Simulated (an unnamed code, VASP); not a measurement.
**Two plane-wave programs on TaSn**

```
Ta Sn
1.0
     0.00000    3.16277    3.16277
     3.16277    0.00000    3.16277
     3.16277    3.16277    0.00000
Ta Sn
1 1
Cartesian
  0.0000 0.0000 0.0000
  4.7441 4.7441 4.7441
```

Change from the starting cell: species swapped into the BAs type (F-43m, No. 216).

Alike in both runs: functional PBE; k mesh 16 × 16 × 16; occupations gaussian, width 0.1 eV; no spin polarisation.

The unnamed code relaxed the structure, and its values are those at the end. VASP's run is a single point on that final structure, the one shown.

```csv
,VASP,unnamed code
version,VASP 6.6.1,unnamed code
potentials or method,"VASP PAW PBE potentials, release 64 (Ta_pv, Sn_d)","scalar-relativistic, plane waves, PAW"
plane-wave cutoff (eV),520,420
valence electrons in the cell,25,27
```

The unnamed code gave:

* gap on the k mesh at the Fermi level (eV): none
* pressure (GPa): 0.0

Question: Estimate VASP's values.

Answer: gap on the k mesh at the Fermi level (eV): none; pressure (GPa): -0.1.

A gap of «none» marks a metal or a gap that the smearing closes. VASP's potentials hold 25 valence electrons a cell and the unnamed code's 27, so a difference there can come from the potentials and not from the codes.

Neither program's run includes spin-orbit coupling.

How long it took:

|  | unnamed code | VASP |
| --- | --- | --- |
| wall time | 78 s | not given |
| run on | 1 thread | 1 core |
| processor | Arm Neoverse V1 | Intel Xeon 6975P-C (Granite Rapids) |
| launch command | `dft run input.yaml --threads 1 --pin off --max-ram 2048MiB --backend cpu --events-out ev --progress --plain --runs-dir out` | `mpirun -np 1 vasp_std > vasp.out` |

Each time is that of a single run on a shared host, so it is rough. The unnamed code's time covers its whole relaxation, of 4 steps. The unnamed code was a development build. These times show the scale of the cost.
